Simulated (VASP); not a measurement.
# Co (Fm-3m) in VASP: single point with HSE06

Aim: the single point of Co with HSE06.

Program: VASP 6.6.1. These are calculated values, not measurements. Logs are shortened: lines on timing, memory, paths and dates and some standing lists are left out, and cuts for length are marked.

## (1) The cell of the first run

Symmetry: Fm-3m, No. 225, cubic system. The conventional cell has a = 3.569 Å, b = 3.569 Å, c = 3.569 Å, α = 90.00°, β = 90.00°, γ = 90.00°. Within 3.3 Å of Co (site symmetry m-3m) lie 12 Co at 2.52 Å.

This isn't the form of Co at room conditions, which is hcp.

## (2) Single point, HSE06, collinear spin, ferromagnetic start

Contents of POSCAR:

```
Co
1.0
    0.0000000000      1.7844000000      1.7844000000
    3.5688000000      0.0000000000      3.5688000000
    1.7844000000      1.7844000000      0.0000000000
Co
2
Direct
    0.0000000000      0.0000000000      0.0000000000
    0.0000000000      0.5000000000      0.0000000000
```

Contents of INCAR.step1:

```
SYSTEM = Co
ALGO = All ; EDIFF = 1E-5
ENCUT = 450 ; GGA = PE
GGA_COMPAT = .False. ; ISEARCH = 1
ISIF = 2 ; ISMEAR = 0
ISPIN = 2 ; KPAR = 4
LASPH = .True. ; LCHARG = .False.
LMAXMIX = 4 ; LORBIT = 11
LREAL = .False. ; LWAVE = .True.
MAGMOM = 3 3 ; NBANDS = 20
NELM = 300 ; PREC = Accurate
SIGMA = 0.1
```

Contents of INCAR.step2:

```
SYSTEM = Co
ALGO = All ; EDIFF = 1E-6
ENCUT = 450 ; GGA = PE
GGA_COMPAT = .False. ; HFSCREEN = 0.2079
ISEARCH = 1 ; ISIF = 2
ISMEAR = 0 ; ISPIN = 2
ISTART = 1 ; KPAR = 4
LASPH = .True. ; LCHARG = .False.
LHFCALC = .True. ; LMAXMIX = 4
LORBIT = 11 ; LREAL = .False.
LWAVE = .False. ; MAGMOM = 3 3
NBANDS = 20 ; NELM = 300
PREC = Accurate ; PRECFOCK = Normal
SIGMA = 0.1
```

Contents of KPOINTS:

```
k-points
0
Gamma
  6 3 6
  0 0 0
```

Potentials or basis: VASP PAW PBE potentials, release 64 (Co).

Started as:

```console
$ cat potpaw_PBE.64/Co/POTCAR > POTCAR
$ cp INCAR.step1 INCAR
$ mpirun -np 4 vasp_std > vasp.out
$ cp INCAR.step2 INCAR
$ mpirun -np 4 vasp_std > vasp.out
```

OUTCAR:

```text
SYSTEM = Co
   EDIFF = 1E-6
   ENCUT = 450
   GGA = PE
   HFSCREEN = 0.2079
   ISIF = 2
   ISMEAR = 0
   ISPIN = 2
   ISTART = 1
   LASPH = .True.
   LHFCALC = .True.
   LORBIT = 11
   LREAL = .False.
   NELM = 300
   PREC = Accurate
   PRECFOCK = Normal

 ion  position               nearest neighbor table
   1  0.000  0.000  0.000-   2 2.52   2 2.52   2 2.52   2 2.52   2 2.52   2 2.52
   2  0.000  0.500  0.000-   1 2.52   1 2.52   1 2.52   1 2.52   1 2.52   1 2.52

  LATTYP: Found a trigonal (rhomboedric) cell.
 ALAT       =     4.3708694970
 COS(alpha) =     0.8333333333

  Lattice vectors:

 A1 = (   1.7844000000,  -3.5688000000,   1.7844000000)
 A2 = (   3.5688000000,  -1.7844000000,   1.7844000000)
 A3 = (   1.7844000000,  -1.7844000000,   3.5688000000)

Analysis of symmetry for initial positions (statically):
=====================================================================
 Subroutine PRICEL returns following result:

  LATTYP: Found a face centered cubic cell.
 ALAT       =     3.5688000000

  Lattice vectors:

 A1 = (   0.0000000000,   1.7844000000,   1.7844000000)
 A2 = (   1.7844000000,   0.0000000000,   1.7844000000)
 A3 = (   1.7844000000,   1.7844000000,   0.0000000000)

   2 primitive cells build up your supercell.

 Routine SETGRP: Setting up the symmetry group for a
 trigonal (rhombohedral) supercell.

 Subroutine GETGRP returns: Found 12 space group operations
 (whereof 12 operations were pure point group operations)
 out of a pool of 12 trial point group operations.

The static configuration has the point symmetry D_3d.

Analysis of symmetry for dynamics (positions and initial velocities):
=====================================================================
 Subroutine PRICEL returns following result:

  LATTYP: Found a face centered cubic cell.
 ALAT       =     3.5688000000

  Lattice vectors:

 A1 = (   0.0000000000,   1.7844000000,   1.7844000000)
 A2 = (   1.7844000000,   0.0000000000,   1.7844000000)
 A3 = (   1.7844000000,   1.7844000000,   0.0000000000)

   2 primitive cells build up your supercell.

 Routine SETGRP: Setting up the symmetry group for a
 trigonal (rhombohedral) supercell.

 Subroutine GETGRP returns: Found 12 space group operations
 (whereof 12 operations were pure point group operations)
 out of a pool of 12 trial point group operations.

The dynamic configuration has the point symmetry D_3d.

Analysis of structural, dynamic, and magnetic symmetry:
=====================================================================
 Subroutine PRICEL returns following result:

  LATTYP: Found a face centered cubic cell.
 ALAT       =     3.5688000000

  Lattice vectors:

 A1 = (   0.0000000000,   1.7844000000,   1.7844000000)
 A2 = (   1.7844000000,   0.0000000000,   1.7844000000)
 A3 = (   1.7844000000,   1.7844000000,   0.0000000000)

   2 primitive cells build up your supercell.

 Routine SETGRP: Setting up the symmetry group for a
 trigonal (rhombohedral) supercell.

 Subroutine GETGRP returns: Found 12 space group operations
 (whereof 12 operations were pure point group operations)
 out of a pool of 12 trial point group operations.

The overall configuration has the point symmetry D_3d.

 Subroutine INISYM returns: Found 12 space group operations
 (whereof 12 operations are pure point group operations),
 and found     2 'primitive' translations

----------------------------------------------------------------------------------------

                                     Primitive cell

  volume of cell :      11.3634

  direct lattice vectors                    reciprocal lattice vectors
     0.000000000  1.784400000  1.784400000    -0.280206232  0.280206232  0.280206232
     1.784400000  0.000000000  1.784400000     0.280206232 -0.280206232  0.280206232
     1.784400000  1.784400000  0.000000000     0.280206232  0.280206232 -0.280206232

  length of vectors
     2.523522681  2.523522681  2.523522681     0.485331430  0.485331430  0.485331430

  position of ions in fractional coordinates (direct lattice)
     0.000000000  0.000000000  0.000000000

  ion indices of the primitive-cell ions
   primitive index   ion index
                 1           1

----------------------------------------------------------------------------------------

 KPOINTS: k-points

Automatic generation of k-mesh.
 Grid dimensions read from file:
 generate k-points for:    6    3    6

 Generating k-lattice:

  Cartesian coordinates                     Fractional coordinates (reciprocal lattice)
    -0.046701039  0.046701039  0.046701039     0.166666667  0.000000000  0.000000000
     0.046701039 -0.046701039  0.046701039     0.000000000  0.333333333  0.000000000
     0.046701039  0.046701039 -0.046701039     0.000000000  0.000000000  0.166666667

  Length of vectors
     0.080888572  0.080888572  0.080888572

  Shift w.r.t. Gamma in fractional coordinates (k-lattice)
     0.000000000  0.000000000  0.000000000

 -----------------------------------------------------------------------------
|                                                                             |
|           W    W    AA    RRRRR   N    N  II  N    N   GGGG   !!!           |
|           W    W   A  A   R    R  NN   N  II  NN   N  G    G  !!!           |
|           W    W  A    A  R    R  N N  N  II  N N  N  G       !!!           |
|           W WW W  AAAAAA  RRRRR   N  N N  II  N  N N  G  GGG   !            |
|           WW  WW  A    A  R   R   N   NN  II  N   NN  G    G                |
|           W    W  A    A  R    R  N    N  II  N    N   GGGG   !!!           |
|                                                                             |
|     Your reciprocal lattice and k-lattice belong to different lattice       |
|     classes:                                                                |
|                                                                             |
|        The reciprocal lattice is rhombohedral (trigonal),                   |
|        whereas your k-lattice is body-centered cubic.                       |
|                                                                             |
|     Results are often still useful ...                                      |
|                                                                             |
 -----------------------------------------------------------------------------

 Subroutine IBZKPT returns following result:
 ===========================================

 Found     16 irreducible k-points:

 Following reciprocal coordinates:
            Coordinates               Weight
  0.000000  0.000000  0.000000      1.000000
  0.166667  0.000000  0.000000      6.000000
  0.333333  0.000000  0.000000      6.000000
  0.500000  0.000000  0.000000      3.000000
  0.000000  0.333333  0.000000      2.000000
  0.166667  0.333333  0.000000      6.000000
[... 8 lines left out ...]
  0.500000 -0.333333  0.166667     12.000000
 -0.333333  0.000000  0.333333      6.000000
   k-points           NKPTS =     16   k-points in BZ     NKDIM =    108   number of bands    NBANDS=     20
   number of dos      NEDOS =    301   number of ions     NIONS =      2
   total plane-waves  NPLWV =  11664
   dimension x,y,z NGX =    18 NGY =   36 NGZ =   18
   dimension x,y,z NGXF=    36 NGYF=   72 NGZF=   36
   ions per type =               2
   NGX,Y,Z   is equivalent  to a cutoff of  11.86, 11.86, 11.86 a.u.
   NGXF,Y,Z  is equivalent  to a cutoff of  23.72, 23.72, 23.72 a.u.
 SYSTEM =  Co
   PREC   = accura    normal or accurate (medium, high low for compatibility)
   ISTART =      1    job   : 0-new  1-cont  2-samecut
   ICHARG =      0    charge: 1-file 2-atom 10-const
   ISPIN  =      2    spin polarized calculation?
   LNONCOLLINEAR =      F non collinear calculations
   LSORBIT =      F    spin-orbit coupling
   LASPH  =      T    aspherical Exc in radial PAW
   ENCUT  =  450.0 eV  33.07 Ry    5.75 a.u.   4.36  8.73  4.36*2*pi/ulx,y,z
   NELM   =    300;   NELMIN=  2; NELMDL=  0     # of ELM steps
   EDIFF  = 0.1E-05   stopping-criterion for ELM
   LREAL  =      F    real-space projection
   EDIFFG = 0.1E-04   stopping-criterion for IOM
   NSW    =      0    number of steps for IOM
   IBRION =     -1    ionic relax: 0-MD 1-quasi-New 2-CG
   NFREE  =      0    steps in history (QN), initial steepest desc. (CG)
   ISIF   =      2    stress and relaxation
   ISYM   =      3    0-nonsym 1-usesym 2-fastsym
   POTIM  = 0.5000    time-step for ionic-motion
   TEBEG  =    0.0;   TEEND  =   0.0 temperature during run
   PSTRESS=    0.0 pullay stress
   NELECT =      18.0000    total number of electrons
   NUPDOWN=      -1.0000    fix difference up-down
   EMIN   =  10.00;   EMAX   =-10.00  energy-range for DOS
   EFERMI =   0.00;   METHOD = LEGACY
   ISMEAR =     0;   SIGMA  =   0.10  broadening in eV -4-tet -1-fermi 0-gaus
   EFERMI_NEDOS =   21; number of points for ismear=-14 and -15
   IALGO  =     58    algorithm
   IMIX   =      4    mixing-type and parameters
     AMIX     =   0.40;   BMIX     =  1.00
     AMIX_MAG =   1.60;   BMIX_MAG =  1.00
  volume/ion in A,a.u.               =      11.36        76.68
  Fermi-wavevector in a.u.,A,eV,Ry     =   1.514677  2.862325 31.215130  2.294247
  Thomas-Fermi vector in A             =   2.624303
   LORBIT       =     11    0 simple, 1 ext, 2 COOP (PROOUT), +10 PAW based schemes
   GGA     = PE    functional components
   LHFCALC =     T    Hartree Fock is set to
   PRECFOCK=normal    Normal, Fast or Accurate (Low or Medium for compatibility)
   ENCUT4O =  -1.0   cutoff for four orbital integrals eV
   NKREDX  =     1    reduce k-point grid by
   NKREDY  =     1    reduce k-point grid by
   NKREDZ  =     1    reduce k-point grid by
   AEXX    =    0.2500 exact exchange contribution
   HFSCREEN=    0.2079 screening length (either q_TF or 0.3 A-1)
   HFSCREENC=   0.2079 screening length for correlation (either q_TF or 0.3 A-1)
   ENCUTFOCK=  -1.0 apply spherical cutoff to Coloumb kernel
   IVDW    =     0    specifies the selected vdW correction
   LEPSILON=     F    determine dielectric tensor
   LRPA    =     F    only Hartree local field effects (RPA)
 spin polarized calculation
 Gauss-broadening in eV      SIGMA  =   0.10
  energy-cutoff  :      450.00
  volume of cell :       22.73
 maximum number of plane-waves:       518
 NGX is ok and might be reduce to    18
   NGX =  9   NGY = 17   NGZ =  9

 number of electron      18.0000020 magnetization       3.7095255

 Free energy of the ion-electron system (eV)
  ---------------------------------------------------
  ext. energy  EPLUGINS =         0.00000000
  ---------------------------------------------------
  free energy    TOTEN  =       -18.58828076 eV

  energy without entropy =      -18.58575137  energy(sigma->0) =      -18.58701606

 E-fermi :   9.8242     XC(G=0): -10.6607

 val. band max:        9.8039427789   @ k =  -0.3333   0.3333   0.0000
 cond. band min:      10.1031088935   @ k =   0.3333   0.0000   0.1667
 fundamental gap:      0.2991661146
 Fermi energy:         9.8241813988

 spin component 1

 k-point     1 :       0.0000    0.0000    0.0000
  band No.  band energies     occupation
      1      -0.1388      1.00000
      2       2.9208      1.00000
      3       4.3681      1.00000
      4       4.3681      1.00000
      5       4.9473      1.00000
      6       4.9473      1.00000
[... 344 lines left out ...]
      6       5.3596      1.00000
[... 12 lines left out ...]
     19      32.3731      0.00000
     20      37.5019      0.00000
 Fermi energy:         9.8241813988

 spin component 2

 k-point     1 :       0.0000    0.0000    0.0000
  band No.  band energies     occupation
      1      -0.5551      1.00000
      2       4.1878      1.00000
      3       7.5530      1.00000
      4       7.5531      1.00000
      5       7.5830      1.00000
      6       8.5452      1.00000
[... 357 lines left out ...]
     19      32.5210      0.00000
     20      37.4389      0.00000

------------------------ aborting loop because EDIFF is reached ----------------------------------------

  FORCE on cell =-STRESS in cart. coord.  units (eV):
  Direction    XX          YY          ZZ          XY          YZ          ZX
  --------------------------------------------------------------------------------------
  -------------------------------------------------------------------------------------
  Total       -0.0361184     -0.0361184     -0.0361184     -0.1429443     -0.1429443      0.1429443
  in kB       -2.5462616     -2.5462616     -2.5462616    -10.0772224    -10.0772224     10.0772224
  external PRESSURE =      -2.5462616 kB  Pullay stress =       0.0000000 kB

 VOLUME and BASIS-vectors are now :
 -----------------------------------------------------------------------------
  energy-cutoff  :      450.00
  volume of cell :       22.73
      direct lattice vectors                 reciprocal lattice vectors
     0.000000000  1.784400000  1.784400000    -0.280206232  0.280206232  0.280206232
     3.568800000  0.000000000  3.568800000     0.140103116 -0.140103116  0.140103116
     1.784400000  1.784400000  0.000000000     0.280206232  0.280206232 -0.280206232

 POSITION                                       TOTAL-FORCE (eV/Angst)
 -----------------------------------------------------------------------------------
      0.00000      0.00000      0.00000         0.000000      0.000000     -0.000000
      1.78440      0.00000      1.78440        -0.000000     -0.000000      0.000000
 -----------------------------------------------------------------------------------
    total drift:                               -0.000007     -0.000013      0.000011

  FREE ENERGIE OF THE ION-ELECTRON SYSTEM (eV)
  ---------------------------------------------------
  free  energy   TOTEN  =       -18.5882807559 eV

  energy  without entropy=      -18.5857521882  energy(sigma->0) =      -18.58701647

 total charge

# of ion       s       p       d       tot
------------------------------------------
    1        0.471   0.503   7.237   8.211
    2        0.471   0.503   7.237   8.211
--------------------------------------------------
tot          0.941   1.006  14.475  16.422

 magnetization (x)

# of ion       s       p       d       tot
------------------------------------------
    1       -0.021  -0.093   2.030   1.916
    2       -0.021  -0.093   2.030   1.916
--------------------------------------------------
tot         -0.041  -0.186   4.059   3.831
```

Run time: 2.3 h. Hardware: 4 MPI ranks of Intel Xeon Platinum 8488C (Sapphire Rapids), shared host; peak memory 0.27 GiB.

Results:

```yaml
Free_energy: -18.5883 eV
Pressure: -0.3 GPa
Net_moment: 3.71 μB per cell
Site_moments: Co +1.92 μB
Valence_electrons_inside_the_program's_atomic_spheres: Co 8.21
```

Stress tensor (GPa, compression positive):
```
-0.25 -1.01  1.01
-1.01 -0.25 -1.01
 1.01 -1.01 -0.25
```

Caveat: the k points lie up to 0.51 Å⁻¹ apart; the PAW data sets were made with another functional, which shifts forces and pressure a little.
